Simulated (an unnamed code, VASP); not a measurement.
Tl: VASP beside the unnamed code

The input INCAR:

```
SYSTEM = Tl
PREC = Accurate
ENCUT = 500
EDIFF = 1E-6
ISMEAR = 0
SIGMA = 0.1
LREAL = .FALSE.
LASPH = .TRUE.
NELM = 200
ALGO = Normal
ISIF = 2
LWAVE = .FALSE.
LCHARG = .FALSE.
ISPIN = 2
MAGMOM = 0.5 -0.5
LORBIT = 11
GGA = LIBXC
LIBXC1 = GGA_X_B88
LIBXC2 = GGA_C_PBE
NBANDS = 24
GGA_COMPAT = .FALSE.
```

File KPOINTS:

```
regular mesh
0
G
  9 9 5
  0 0 0
```

File POSCAR:

```
Tl
1.0
    3.6208150958      0.0000000000      0.0000000000
   -1.8104075479      3.1357178554      0.0000000000
    0.0000000000      0.0000000000      5.7884847813
Tl
2
Direct
    0.6666666667      0.3333333333      0.7500000000
    0.3333333333      0.6666666667      0.2500000000
```

input.yaml

```yaml
crystal:
  lattice:
    - [3.6208150958, 0.0, 0.0]
    - [-1.8104075479, 3.1357178554, 0.0]
    - [0.0, 0.0, 5.7884847813]
  atoms:
    - { symbol: Tl, position: [0.6666666667, 0.3333333333, 0.75], spin: 0.5 }
    - { symbol: Tl, position: [0.3333333333, 0.6666666667, 0.25], spin: -0.5 }
kpoints:
  mp_grid: { grid: [9, 9, 5] }
  band_path:
    path:
      - [0.0, 0.0, 0.0]
      - [0.5, 0.0, 0.0]
      - [0.3333333333, 0.3333333333, 0.0]
      - [0.0, 0.0, 0.0]
      - [0.0, 0.0, 0.5]
      - [0.5, 0.0, 0.5]
      - [0.3333333333, 0.3333333333, 0.5]
      - [0.0, 0.0, 0.5]
    npoints: 10
scf:
  occupations: { method: gaussian, width: 0.1 }
hamiltonian:
  xc: { exchange: b88, correlation: pbe }
  pseudopotentials:
    kind: all_electron
    lapw: { basis_error: 0.001 }
    dirac_shells: { Tl: ["4p", "4d"] }
magnetization:
  spin_polarized: true
output:
  forces: true
  stress: true
  eigenvalues: true
```

Change from the starting cell: volume scaled by 1.15.

Alike in both runs: functional b88 exchange, pbe correlation; k mesh 9 × 9 × 5; occupations gaussian, width 0.1 eV; collinear spin.

|  | VASP | unnamed code |
| --- | --- | --- |
| version | VASP 6.6.1 | unnamed code |
| potentials or method | VASP PAW PBE potentials, release 64 (Tl_d), cutoff 500 eV | all-electron LAPW, inner shells corrected to Dirac's equation |
| task | single point | band structure |

```tsv
	VASP	unnamed code	unnamed code less VASP
gap on the k mesh at the Fermi level (eV)	none	none	-
pressure (GPa)	-1.1	-1.1	+0.06
traceless stress, the component that is largest in VASP (GPa)	0.22	0.23	+0.008
net moment per atom (μB)	0.00	0.00	0.000
```

VASP's potentials were made for PBE, not for b88 exchange, pbe correlation. A gap of «none» marks a metal or a gap that the smearing closes. The unnamed code ran all-electron here, and VASP with PAW potentials.

Neither program's run includes spin-orbit coupling.

Cost of the runs:

|  | VASP | unnamed code |
| --- | --- | --- |
| wall time | not given | 91 s |
| run on | 1 core | 1 thread |
| processor | AMD EPYC 7R43 (Zen 3) | Intel Xeon Platinum 8259CL (Skylake/Cascade Lake) |
| launch command | `mpirun -np 1 vasp_std > vasp.out` | `dft run input.yaml --threads 1 --pin off --max-ram 2560MiB --backend cpu --events-out ev --progress --plain --runs-dir out` |

Each run was timed once on a host shared with other jobs, which can slow it. A time includes anything else that the run computed. The unnamed code was a development build. These times show the scale of the cost.
